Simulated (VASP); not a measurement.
Set up this calculation in VASP 6.6.1, as the native input.

- Task: single point
- Functional: PBE
- Potentials or basis: VASP PAW PBE potentials, release 64 (K_sv, I)
- Cutoff: 500 eV
- k mesh: 6 × 6 × 6
- Occupations: gaussian, width 0.1 eV
- Spin: no spin polarisation
- Dipole correction: no
- Further INCAR settings: ALGO = Normal; EDIFF = 1e-06; NBANDS = 15

The structure of KI lies in POSCAR:

```
KI
1.0
    0.0000000000      3.2807089765      3.2807089765
    3.2807089765      0.0000000000      3.2807089765
    3.2807089765      3.2807089765      0.0000000000
K I
1 1
Direct
    0.0000000000      0.0000000000      0.0000000000
    0.5000000000      0.5000000000      0.5000000000
```

This cell differs from its parent crystal: Br replaced by I, lengths x 1.035, strained.

The input as run:

INCAR

```
SYSTEM = KI
PREC = Accurate
ENCUT = 500
EDIFF = 1E-6
ISMEAR = 0
SIGMA = 0.1
LREAL = .FALSE.
LASPH = .TRUE.
NELM = 120
ALGO = Normal
ISIF = 2
LWAVE = .FALSE.
LCHARG = .TRUE.
GGA = PE
LELF = .TRUE.
LVHAR = .TRUE.
NBANDS = 15
GGA_COMPAT = .FALSE.
```

KPOINTS

```
regular mesh
0
G
  6 6 6
  0 0 0
```

Potentials or basis: VASP PAW PBE potentials, release 64 (K_sv, I).

Command:

```bash
$ cat potpaw_PBE.64/K_sv/POTCAR potpaw_PBE.64/I/POTCAR > POTCAR
$ mpirun -np 1 vasp_std > vasp.out
```

It gave:

* Pressure: 5.6 GPa
* Band gap on the k mesh: 4.44 eV (least direct gap 4.56 eV)

Caveat: the cell differs from its parent crystal (Br replaced by I, lengths x 1.035, strained); the cell stands under pressure; spin-orbit coupling is left out, which moves the levels of the heavy elements.

Wall time 31 s on 1 thread of Intel Xeon 8259CL, on a shared host, peak memory 0.21 GiB.
